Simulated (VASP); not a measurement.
A run of VASP 6.6.1 is set up as follows.

File INCAR:

```
  ALGO = Normal
  EDIFF = 1E-6
  ENCUT = 500
  GGA = PS
  GGA_COMPAT = F
  ISIF = 2
  ISMEAR = 0
  LASPH = T
  LCHARG = F
  LREAL = F
  LWAVE = F
  NBANDS = 16
  NELM = 120
  PREC = Accurate
  SIGMA = 0.1
```

Contents of KPOINTS:

```
k-points
0
Gamma
  14 14 14
```

Contents of POSCAR:

```
SiRu
1.0
    2.9095142429      0.0000000000      0.0000000000
    0.0000000000      2.9095142429      0.0000000000
    0.0000000000      0.0000000000      2.9095142429
Si Ru
1 1
Direct
    0.0000000000      0.0000000000      0.0000000000
    0.5000000000      0.5000000000      0.5000000000
```

Potentials or basis: VASP PAW PBE potentials, release 64 (Si, Ru_pv).

Run with:

```sh
$ cat potpaw_PBE.64/Si/POTCAR potpaw_PBE.64/Ru_pv/POTCAR > POTCAR
$ mpirun -np 1 vasp_std > vasp.out
```

(1) Predict the band gap on the k mesh.

(2) Predict the pressure.

Results:

(1) zero (bands 9 and 10 overlap by 0.97 eV).

(2) 0.2 GPa.

Caveat: the PAW data sets were made with another functional, which shifts forces and pressure a little.

Cost: the PBEsol single point behind this (2 atoms in its input) took 42 s (wall time) on one MPI rank of Intel Xeon 8259CL. The host was shared, so the time is rough.
